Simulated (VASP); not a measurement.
# InGa3N4 (Cm) in VASP: single point with PBEsol

Aim: the single point of InGa3N4 with PBEsol.

All numbers are computed with VASP 6.6.1; they aren't measurements. Logs are shortened: lines on timing, memory, paths and dates and some standing lists are left out, and cuts for length are marked.

## 1. The cell of the first run

It takes space group Cm (No. 8, monoclinic). Conventional cell: a = 10.837 Å, b = 3.258 Å, c = 5.673 Å, α = 90.00°, β = 99.91°, γ = 90.00°. Within 2.8 Å of In (site symmetry m) lie 4 N at 2.10 to 2.15 Å. Within 2.6 Å of Ga (site symmetry m) lie 4 N at 1.93 to 1.99 Å. Ga (site symmetry m) has 4 N at 1.92 to 1.97 Å within 2.5 Å. Within 2.6 Å of Ga (site symmetry m) lie 4 N at 1.94 to 2.00 Å. Within 2.6 Å of N (site symmetry m) lie 3 Ga at 1.94 to 1.95 Å and 1 In at 2.12 Å. Within 2.6 Å of N (site symmetry m) lie 3 Ga at 1.98 Å and 1 In at 2.15 Å. Within 2.5 Å of N (site symmetry m) lie 2 Ga at 1.92 to 1.93 Å and 2 In at 2.10 Å. N (site symmetry m) has 4 Ga at 1.97 to 2.00 Å within 2.6 Å.

## 2. Single point, PBEsol

INCAR

```
SYSTEM = InGa3N4
PREC = Accurate ; ENCUT = 600
EDIFF = 1E-6 ; ISMEAR = 0
SIGMA = 0.02 ; LREAL = .False.
LASPH = .True. ; NELM = 120
ALGO = Normal ; ISIF = 2
LWAVE = .False. ; LCHARG = .True.
GGA = PS ; LELF = .True.
LVHAR = .True. ; NBANDS = 46
GGA_COMPAT = .False.
```

KPOINTS

```
Automatic mesh
0
Gamma
  6 6 4
  0 0 0
```

POSCAR

```
InGa3N4
1.0
    0.0000000000     -2.3038199455     -2.3038199454
    2.3145283642      4.6161984045     -2.3123784591
    4.6356574337     -2.3117250459      2.3117250459
In Ga N
1 3 4
Direct
    0.7489434775      0.4978869551      0.2488649250
    0.5028184764      0.0056369528      0.5069350963
    0.2512002186      0.5024004372      0.7497060551
   -0.0038678948     -0.0077357895     -0.0076184778
    0.8141514649      0.6283029298      0.9172514132
    0.5476201413      0.0952402825      0.1823290357
    0.3224130346      0.6448260691      0.4629888617
    0.0667210815      0.1334421631      0.6895430908
```

Potentials or basis: VASP PAW PBE potentials, release 64 (In_d, Ga_d, N).

Started as:

```sh
cat potpaw_PBE.64/In_d/POTCAR potpaw_PBE.64/Ga_d/POTCAR potpaw_PBE.64/N/POTCAR > POTCAR
mpirun -np 1 vasp_std > vasp.out
```

OUTCAR:

```text
SYSTEM = InGa3N4
   PREC = Accurate
   ENCUT = 600
   EDIFF = 1E-6
   ISMEAR = 0
   LREAL = .False.
   LASPH = .True.
   NELM = 120
   ISIF = 2
   GGA = PS

 ion  position               nearest neighbor table
   1  0.749  0.498  0.249-   7 2.10   7 2.10   5 2.12   6 2.15   2 3.26   4 3.26   3 3.27   3 3.27
                             3 3.27   3 3.27   4 3.30   4 3.30   2 3.31   2 3.31
   2  0.503  0.006  0.507-   7 1.93   6 1.98   8 1.99   8 1.99   1 3.26   1 3.31   1 3.31
   3  0.251  0.502  0.750-   7 1.92   5 1.95   5 1.95   8 1.97   1 3.27   1 3.27   1 3.27   1 3.27

   4  0.996  0.992  0.992-   5 1.94   6 1.98   6 1.98   8 2.00   1 3.26   1 3.30   1 3.30
   5  0.814  0.628  0.917-   4 1.94   3 1.95   3 1.95   1 2.12
   6  0.548  0.095  0.182-   4 1.98   4 1.98   2 1.98   1 2.15
   7  0.322  0.645  0.463-   3 1.92   2 1.93   1 2.10   1 2.10
   8  0.067  0.133  0.690-   3 1.97   2 1.99   2 1.99   4 2.00

  LATTYP: Found a base centered monoclinic cell.
 ALAT       =    10.8369055040
 B/A-ratio  =     0.3006479489
 C/A-ratio  =     0.5234444849
 COS(beta)  =    -0.1720313990

  Lattice vectors:

 A1 = (   2.3145283642,   2.3123784590,  -4.6161984045)
 A2 = (   2.3145283642,   4.6161984045,  -2.3123784591)
 A3 = (   4.6356574337,  -2.3117250459,   2.3117250459)

Analysis of symmetry for initial positions (statically):
=====================================================================
 Subroutine PRICEL returns:
 Original cell was already a primitive cell.

 Routine SETGRP: Setting up the symmetry group for a
 base centered monoclinic supercell.

 Subroutine GETGRP returns: Found  2 space group operations
 (whereof  2 operations were pure point group operations)
 out of a pool of  4 trial point group operations.

The static configuration has the point symmetry C_1h.

Analysis of symmetry for dynamics (positions and initial velocities):
=====================================================================
 Subroutine PRICEL returns:
 Original cell was already a primitive cell.

 Routine SETGRP: Setting up the symmetry group for a
 base centered monoclinic supercell.

 Subroutine GETGRP returns: Found  2 space group operations
 (whereof  2 operations were pure point group operations)
 out of a pool of  4 trial point group operations.

The dynamic configuration has the point symmetry C_1h.

 Subroutine INISYM returns: Found  2 space group operations
 (whereof  2 operations are pure point group operations),
 and found     1 'primitive' translations

----------------------------------------------------------------------------------------

                                     Primitive cell

  volume of cell :      98.6487

  direct lattice vectors                    reciprocal lattice vectors
     0.000000000 -2.303819945 -2.303819945     0.053987525 -0.162900781 -0.271160918
     2.314528364  4.616198405 -2.312378459     0.107975050  0.108260138 -0.108260138
     4.635657434 -2.311725046  2.311725046     0.161808480 -0.054052993  0.054052993

  length of vectors
     3.258093412  5.658040597  5.672518419     0.320904286  0.187347608  0.178956521

  position of ions in fractional coordinates (direct lattice)
     0.748943477  0.497886955  0.248864925
     0.502818476  0.005636953  0.506935096
     0.251200219  0.502400437  0.749706055
     0.996132105  0.992264210  0.992381522
     0.814151465  0.628302930  0.917251413
     0.547620141  0.095240283  0.182329036
     0.322413035  0.644826069  0.462988862
     0.066721081  0.133442163  0.689543091

  ion indices of the primitive-cell ions
   primitive index   ion index
                 1           1
                 2           2
                 3           3
                 4           4
                 5           5
                 6           6
                 7           7
                 8           8

----------------------------------------------------------------------------------------

 KPOINTS: Automatic mesh

Automatic generation of k-mesh.
 Grid dimensions read from file:
 generate k-points for:    6    6    4

 Generating k-lattice:

  Cartesian coordinates                     Fractional coordinates (reciprocal lattice)
     0.008997921 -0.027150130 -0.045193486     0.166666667  0.000000000 -0.000000000
     0.017995842  0.018043356 -0.018043356     0.000000000  0.166666667  0.000000000
     0.040452120 -0.013513248  0.013513248     0.000000000 -0.000000000  0.250000000

  Length of vectors
     0.053484048  0.031224601  0.044739130

  Shift w.r.t. Gamma in fractional coordinates (k-lattice)
     0.000000000  0.000000000  0.000000000

 Subroutine IBZKPT returns following result:
 ===========================================

 Found     47 irreducible k-points:

 Following reciprocal coordinates:
            Coordinates               Weight
  0.000000  0.000000  0.000000      1.000000
  0.166667 -0.000000 -0.000000      4.000000
  0.333333 -0.000000 -0.000000      4.000000
  0.500000 -0.000000 -0.000000      2.000000
  0.000000  0.166667 -0.000000      2.000000
  0.166667  0.166667 -0.000000      4.000000
[... 16 lines left out ...]
  0.500000  0.166667  0.250000      4.000000
 -0.333333  0.166667  0.250000      4.000000
 [... further k-points ...]
   k-points           NKPTS =     47   k-points in BZ     NKDIM =     47   number of bands    NBANDS=     46
   number of dos      NEDOS =    301   number of ions     NIONS =      8
   total plane-waves  NPLWV =  64512
   dimension x,y,z NGX =    28 NGY =   48 NGZ =   48
   dimension x,y,z NGXF=    56 NGYF=   96 NGZF=   96
   ions per type =               1   3   4
   NGX,Y,Z   is equivalent  to a cutoff of  14.29, 14.10, 14.07 a.u.
   NGXF,Y,Z  is equivalent  to a cutoff of  28.57, 28.21, 28.13 a.u.
 SYSTEM =  InGa3N4
   PREC   = accura    normal or accurate (medium, high low for compatibility)
   ISTART =      0    job   : 0-new  1-cont  2-samecut
   ICHARG =      2    charge: 1-file 2-atom 10-const
   ISPIN  =      1    spin polarized calculation?
   LNONCOLLINEAR =      F non collinear calculations
   LSORBIT =      F    spin-orbit coupling
   LASPH  =      T    aspherical Exc in radial PAW
   ENCUT  =  600.0 eV  44.10 Ry    6.64 a.u.   6.51 11.30 11.33*2*pi/ulx,y,z
   NELM   =    120;   NELMIN=  2; NELMDL= -5     # of ELM steps
   EDIFF  = 0.1E-05   stopping-criterion for ELM
   LREAL  =      F    real-space projection
[... 7 lines left out ...]
   TEBEG  =    0.0;   TEEND  =   0.0 temperature during run
   PSTRESS=    0.0 pullay stress
   NELECT =      72.0000    total number of electrons
   NUPDOWN=      -1.0000    fix difference up-down
   EMIN   =  10.00;   EMAX   =-10.00  energy-range for DOS
   EFERMI =   0.00;   METHOD = LEGACY
   ISMEAR =     0;   SIGMA  =   0.02  broadening in eV -4-tet -1-fermi 0-gaus
   EFERMI_NEDOS =   21; number of points for ismear=-14 and -15
   IALGO  =     38    algorithm
   IMIX   =      4    mixing-type and parameters
     AMIX     =   0.40;   BMIX     =  1.00
     AMIX_MAG =   1.60;   BMIX_MAG =  1.00
  volume/ion in A,a.u.               =      12.33        83.21
  Fermi-wavevector in a.u.,A,eV,Ry     =   1.473970  2.785399 29.559838  2.172587
  Thomas-Fermi vector in A             =   2.588798
   LORBIT       =      0    0 simple, 1 ext, 2 COOP (PROOUT), +10 PAW based schemes
   GGA     = PS    functional components
   LHFCALC =     F    Hartree Fock is set to
   AEXX    =    0.0000 exact exchange contribution
   IVDW    =     0    specifies the selected vdW correction
   LEPSILON=     F    determine dielectric tensor
   LRPA    =     F    only Hartree local field effects (RPA)
 non-spin polarized calculation
 Gauss-broadening in eV      SIGMA  =   0.02
  energy-cutoff  :      600.00
  volume of cell :       98.65
 maximum number of plane-waves:      3341
 NGX is ok and might be reduce to    28
   NGX = 13   NGY = 23   NGZ = 23

 number of electron      72.0000003 magnetization

 Free energy of the ion-electron system (eV)
  ---------------------------------------------------
  ext. energy  EPLUGINS =         0.00000000
  ---------------------------------------------------
  free energy    TOTEN  =       -50.61816188 eV

  energy without entropy =      -50.61816188  energy(sigma->0) =      -50.61816188

 E-fermi :   5.8528     XC(G=0): -11.6759

 val. band max:        5.7625572877   @ k =   0.0000   0.0000   0.0000
 cond. band min:       6.5930646904   @ k =   0.0000   0.0000   0.0000
 fundamental gap:      0.8305074028
 Fermi energy:         5.8528167051

 k-point     1 :       0.0000    0.0000    0.0000
  band No.  band energies     occupation
      1      -9.9727      2.00000
      2      -9.3333      2.00000
      3      -9.3150      2.00000
      4      -9.1035      2.00000
      5      -7.8137      2.00000
      6      -7.8090      2.00000
[... 38 lines left out ...]
     45      14.9786      0.00000
     46      15.3428      0.00000

 k-point     2 :       0.1667   -0.0000   -0.0000
  band No.  band energies     occupation
      1      -9.7971      2.00000
      2      -9.3142      2.00000
      3      -9.2849      2.00000
      4      -9.0929      2.00000
      5      -7.7847      2.00000
      6      -7.7690      2.00000
[... 38 lines left out ...]
     45      14.7045      0.00000
     46      14.8985      0.00000

 k-point     3 :       0.3333   -0.0000   -0.0000
  band No.  band energies     occupation
      1      -9.4941      2.00000
      2      -9.3041      2.00000
      3      -9.2022      2.00000
      4      -9.0877      2.00000
      5      -7.7371      2.00000
      6      -7.7214      2.00000
[... 38 lines left out ...]
     45      14.4605      0.00000
     46      14.7229      0.00000

 k-point     4 :       0.5000   -0.0000   -0.0000
  band No.  band energies     occupation
      1      -9.4260      2.00000
      2      -9.2576      2.00000
      3      -9.1465      2.00000
      4      -9.1048      2.00000
      5      -7.7175      2.00000
      6      -7.7078      2.00000
[... 920 lines left out ...]
     45      14.3160      0.00000
     46      14.8029      0.00000

 k-point    23 :       0.5000    0.1667    0.2500
  band No.  band energies     occupation
      1      -9.4418      2.00000
      2      -9.2586      2.00000
      3      -9.1504      2.00000
      4      -9.1047      2.00000
      5      -7.7256      2.00000
      6      -7.7139      2.00000
[... 38 lines left out ...]
     45      14.7022      0.00000
     46      14.9552      0.00000

 k-point    24 :      -0.3333    0.1667    0.2500
  band No.  band energies     occupation
      1      -9.5033      2.00000
      2      -9.3023      2.00000
      3      -9.1915      2.00000
      4      -9.0983      2.00000
      5      -7.7364      2.00000
      6      -7.7245      2.00000
[... 38 lines left out ...]
     45      14.7119      0.00000
     46      15.2426      0.00000

 [... further k-points ...]

------------------------ aborting loop because EDIFF is reached ----------------------------------------

  FORCE on cell =-STRESS in cart. coord.  units (eV):
  Direction    XX          YY          ZZ          XY          YZ          ZX
  --------------------------------------------------------------------------------------
  -------------------------------------------------------------------------------------
  Total       -0.1506441     -0.1414044     -0.1414044     -0.0057769      0.0201622      0.0057769
  in kB       -2.4466472     -2.2965830     -2.2965830     -0.0938245      0.3274594      0.0938246
  external PRESSURE =      -2.3466044 kB  Pullay stress =       0.0000000 kB

 VOLUME and BASIS-vectors are now :
 -----------------------------------------------------------------------------
  energy-cutoff  :      600.00
  volume of cell :       98.65
      direct lattice vectors                 reciprocal lattice vectors
     0.000000000 -2.303819945 -2.303819945     0.053987525 -0.162900781 -0.271160918
     2.314528364  4.616198405 -2.312378459     0.107975050  0.108260138 -0.108260138
     4.635657434 -2.311725046  2.311725046     0.161808480 -0.054052993  0.054052993

 POSITION                                       TOTAL-FORCE (eV/Angst)
 -----------------------------------------------------------------------------------
      2.30603     -0.00239     -2.30143         0.006175      0.002449     -0.002449
      2.36302     -2.30428      0.00046        -0.011342     -0.009334      0.009334
      4.63820      0.00735     -0.00735        -0.001352      0.010060     -0.010060
      6.89696     -0.00853     -2.29529        -0.002663     -0.006879      0.006879
      5.70629     -1.09572     -1.20810        -0.014039      0.011208     -0.011208
      1.06565     -1.24346     -1.06036        -0.012201     -0.008867      0.008867
      3.63873      1.16356     -1.16356         0.031503     -0.001649      0.001649
      3.50534     -1.13175      1.13175         0.003920      0.003013     -0.003013
 -----------------------------------------------------------------------------------
    total drift:                                0.000404      0.000113     -0.000070

  FREE ENERGIE OF THE ION-ELECTRON SYSTEM (eV)
  ---------------------------------------------------
  free  energy   TOTEN  =       -50.6181618776 eV

  energy  without entropy=      -50.6181618776  energy(sigma->0) =      -50.61816188
```

Run time: 4 min. Hardware: 1 thread of Oxide Virtual Turin-like, shared host; peak memory 0.36 GiB.

What came out:

```yaml
Free_energy: -50.6182 eV
Pressure: -0.2 GPa
Largest_force: 0.032 eV/Å
Band_gap_on_the_k_mesh: 0.83 eV
```

Forces in eV/Å, atoms in the order of the input:
```
In   0.006  0.002 -0.002
Ga  -0.011 -0.009  0.009
Ga  -0.001  0.010 -0.010
Ga  -0.003 -0.007  0.007
N   -0.014  0.011 -0.011
N   -0.012 -0.009  0.009
N    0.032 -0.002  0.002
N    0.004  0.003 -0.003
```

Caveat: the PAW data sets were made with another functional, which shifts forces and pressure a little; spin-orbit coupling is left out, which moves the levels of the heavy elements.
